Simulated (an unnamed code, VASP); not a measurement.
**One calculation of TaS2, two programs**

```
Ta S
1.0
     3.39408    0.00000    0.00000
    -1.69704    2.93936    0.00000
     0.00000    0.00000    5.93711
Ta S
1 2
Direct
  0.00000 0.00000 0.00000
  0.66667 0.33333 0.75000
  0.33333 0.66667 0.25000
```

Alike in both runs: task single point; functional BLYP; dispersion D4; k mesh 9 × 9 × 5; occupations fermi-dirac, width 0.05 eV; no spin polarisation.

|  | VASP | unnamed code |
| --- | --- | --- |
| version | VASP 6.6.1 | unnamed code |
| potentials or method | VASP PAW PBE potentials, release 64 (Ta_pv, S) | unnamed-code PAW |
| plane-wave cutoff (eV) | 500 | 420 |
| valence electrons in the cell | 23 | 25 |

The unnamed code gave:

```
gap on the k mesh at the Fermi level (eV)                     : none
pressure (GPa)                                                : 3.8
traceless stress, the component that is largest in VASP (GPa) : 0.91
rms of the force components (eV/Å)                            : 0.389
```

**Question.** Estimate VASP's values.

**Answer.** gap on the k mesh at the Fermi level (eV): none; pressure (GPa): 4.1; traceless stress, the component that is largest in VASP (GPa): 0.91; rms of the force components (eV/Å): 0.410.

VASP's potentials were made for PBE, not for BLYP. Atom by atom the forces differ by 0.021 eV/Å (rms over components). A gap of «none» marks a metal or a gap that the smearing closes. VASP's potentials hold 23 valence electrons a cell and the unnamed code's 25, so a difference there can come from the potentials and not from the codes.

Spin-orbit coupling is off throughout.

How long it took:

|  | VASP | unnamed code |
| --- | --- | --- |
| wall time | not given | 1.1 s |
| run on | 1 core | 2 threads |
| processor | AMD EPYC 7R13 (Zen 3) | Intel Xeon Platinum 8488C (Sapphire Rapids) |
| launch command | `mpirun -np 1 vasp_std > vasp.out` | `dft run input.yaml --threads 2 --pin off --max-ram 5120MiB --backend cpu --events-out ev --progress --plain --runs-dir out` |

Each run was timed once on a shared host, so it is rough. A run may also have computed things that aren't shown. The unnamed code was a development build. These times show the scale of the cost.
